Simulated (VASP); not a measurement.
A run of VASP 6.6.1 is set up as follows.

File INCAR:

```
ALGO     = Normal         # electronic algorithm
EDIFF    = 1E-7           # SCF threshold, eV
ENCUT    = 520            # plane-wave cutoff, eV
ISIF     = 2              # what is computed and relaxed
ISMEAR   = -1             # smearing method
ISPIN    = 2              # spin polarisation
LASPH    = True           # aspherical terms in the spheres
LCHARG   = False          # write CHGCAR
LORBIT   = 11             # projections on sites
LREAL    = Auto         
LWAVE    = False          # write WAVECAR
MAGMOM   = 0 0 0 0 0 0 0 0 0 0 0 0 0 0 0 0 0 # initial moments
NBANDS   = 56             # bands
NELM     = 150            # most SCF steps
PREC     = Accurate       # precision mode
SIGMA    = 0.05           # smearing width, eV
```

File KPOINTS:

```
k-points
0
Gamma
  2 2 2
```

Contents of POSCAR:

```
GaSi16
1.0
    0.0000000000      5.4300000000      5.4300000000
    5.4300000000      0.0000000000      5.4300000000
    5.4300000000      5.4300000000      0.0000000000
Si Ga
16 1
Direct
    0.0150789134      0.0150139042     -0.0450406077
    0.1146813996      0.1146788214      0.1169651934
   -0.0023709024     -0.0024025783      0.4945403315
    0.1381123389      0.1380758748      0.5857801105
   -0.0161318600      0.5054134438      0.0053397790
    0.1146810313      0.6537465930      0.1169523020
   -0.0023666667      0.5102841621      0.4945373849
    0.1181667587      0.6245170350      0.6328483425
    0.5054447514     -0.0161732965      0.0053322284
    0.6538166667      0.1146477901      0.1169457643
    0.5103223757     -0.0023999079      0.4945339779
    0.6245500000      0.1181356354      0.6328444751
    0.5054610497      0.5054470534      0.0053326888
    0.6133208103      0.6132817680      0.1601861878
    0.4894400552      0.4894080110      0.5318074586
    0.6245551565      0.6245242173      0.6328509208
    0.2749173112      0.2748232044      1.1755279926
```

Potentials or basis: VASP PAW LDA potentials, release 64 (Si, Ga_d).

The run is started by

```bash
$ cat potpaw_LDA.64/Si/POTCAR potpaw_LDA.64/Ga_d/POTCAR > POTCAR
$ mpirun -np 1 vasp_std > vasp.out
```

Problem. What does it give for the largest force?

Solution. 0.528 eV/Å.

Problem. What does it give for the net moment?

Solution. 0.00 μB per cell.

Problem. Estimate the pressure.

Solution. 2.1 GPa.

Forces on the atoms (eV/Å):
```
Si   0.003  0.003 -0.003
Si  -0.042 -0.041  0.031
Si   0.005  0.005 -0.036
Si   0.037  0.037 -0.037
Si  -0.050  0.038  0.051
Si  -0.031 -0.041  0.041
Si   0.036  0.005 -0.005
Si  -0.028 -0.034  0.028
Si   0.039 -0.050  0.051
Si  -0.041 -0.031  0.041
Si   0.005  0.035 -0.005
Si  -0.034 -0.028  0.028
Si  -0.050 -0.050 -0.039
Si  -0.061 -0.061  0.061
Si  -0.066 -0.065  0.066
Si  -0.028 -0.028  0.034
Ga   0.305  0.304 -0.305
```

Caveat: the k points lie up to 0.50 Å⁻¹ apart; no moment was typed at the start, so none could form.

Run time: the LDA single point behind this (17 atoms in its input) needed 6.1 min on one MPI rank of AMD EPYC 9R14 (Zen 4). The host was shared, so the time is rough.
